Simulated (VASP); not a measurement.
Runs of VASP 6.6.1 on AlAs. The structure is that of space group F-43m (No. 216), or close to it. The cells are those of the table. 

```csv
cell,gap on the mesh (eV),pressure (GPa),largest force (eV/Å)
"a = 4.003, b = 3.983 Å, angles 60.2, 60.3, 60.2°, 2 atoms",1.41,2.8,0.08
"a = 4.003, b = 4.033 Å, angles 59.8, 59.5, 59.8°, 2 atoms",(a),2.8,0.13
"a = 4.003, b = 4.028 Å, angles 59.8, 59.6, 59.8°, 2 atoms",1.41,2.8,0.11
"a = 4.003, b = 4.013 Å, angles 59.9, 59.8, 59.9°, 2 atoms",1.42,2.8,0.04
"a = 4.003, b = 4.038 Å, angles 59.7, 59.4, 59.7°, 2 atoms",1.39,2.8,0.15
```

Alike in all rows: task single point; level PBE; potentials or basis VASP PAW PBE potentials, release 64 (Al, As); no spin polarisation; k mesh 8 × 8 × 8; cutoff (eV) 500; smearing gaussian 0.05 eV.

Q: Estimate the missing entries.

A: (a) 1.40.

A k mesh can miss the band edges, and the runs leave out spin-orbit coupling on As.

Timing: 5 timed runs behind this (PBE single point; inputs of 2 atoms) needed 21 to 25 s of wall time each (median 22 s), on one MPI rank of Intel Xeon Platinum 8488C (Sapphire Rapids). Launch command: `mpirun -np 1 vasp_std > vasp.out`. The hosts were shared with other jobs.
